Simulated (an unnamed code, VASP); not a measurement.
# Two plane-wave programs on SnSe2

```
Sn Se
1.0
     0.00000    3.40686    3.40686
     3.40686    0.00000    3.40686
     3.40686    3.40686    0.00000
Sn Se
1 2
Direct
  0.00000 0.00000 0.00000
  0.25000 0.25000 0.25000
  0.75000 0.75000 0.75000
```

Alike in both runs: task single point; functional PBE-based global hybrid with a share of 0.05 of exact exchange; k mesh 4 × 4 × 4; occupations fermi-dirac, width 0.02 eV; no spin polarisation.

|  | VASP | unnamed code |
| --- | --- | --- |
| version | VASP 6.6.1 | unnamed code |
| potentials or method | VASP PAW PBE potentials, release 64 (Sn_d, Se) | plane waves |
| plane-wave cutoff (eV) | 520 | 420 |
| valence electrons in the cell | 26 | 46 |

```csv
,VASP,unnamed code,unnamed code less VASP
pressure (GPa),0.8,0.8,+0.02
```

VASP's potentials were made for PBE, not for PBE-based global hybrid. The functional is the same, so the differences come from potentials, cutoffs and numerics. VASP's potentials hold 26 valence electrons a cell and the unnamed code's 46, so a difference there can come from the potentials and not from the codes. The unnamed code's warnings: filled band counts differ across k points, stress exchange threshold loose, stress scf threshold loose.

The k mesh is coarse, so the values compare programs but aren't converged.

Run times:

|  | VASP | unnamed code |
| --- | --- | --- |
| wall time | not given | 19 s |
| run on | 1 core | 4 threads |
| processor | Intel Xeon Platinum 8488C (Sapphire Rapids) | Arm Neoverse N1 |
| launch command | `mpirun -np 1 vasp_std > vasp.out` | `dft run input.yaml --threads 4 --pin off --max-ram 3686MiB --backend cpu --events-out ev --progress --plain --runs-dir out` |

Each time is that of a single run on a shared host, so it is rough. A time includes anything else that the run computed. The unnamed code was a development build.
